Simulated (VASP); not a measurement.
A run of VASP 6.6.1:

Contents of INCAR:

```
SYSTEM = B
PREC = Accurate
ENCUT = 500
EDIFF = 1E-6
ISMEAR = -1
SIGMA = 0.1
LREAL = .FALSE.
LASPH = .TRUE.
NELM = 120
ALGO = Normal
ISIF = 2
LWAVE = .FALSE.
LCHARG = .FALSE.
GGA = PS
NBANDS = 10
GGA_COMPAT = .FALSE.
```

KPOINTS

```
regular mesh
0
G
  23 23 5
  0 0 0
```

The input POSCAR:

```
B
1.0
    1.7098405110      0.0000000000      0.0000000000
   -0.8549202555      1.4807653189      0.0000000000
    0.0000000000      0.0000000000      7.1685426072
B
2
Direct
    0.3333333333      0.6666666667      0.2500000000
    0.6666666667      0.3333333333      0.7500000000
```

Potentials or basis: VASP PAW PBE potentials, release 64 (B).

Launch:

```sh
$ cat potpaw_PBE.64/B/POTCAR > POTCAR
$ mpirun -np 1 vasp_std > vasp.out
```

Hardware: 1 thread of Intel Xeon 8259CL, with other jobs on the host.

Problem. How long does it take, and how much memory?

Solution. It took 12 s on 1 thread of Intel Xeon 8259CL (shared host), peak memory 0.13 GiB. Counts: scf iterations 11, k points 168.
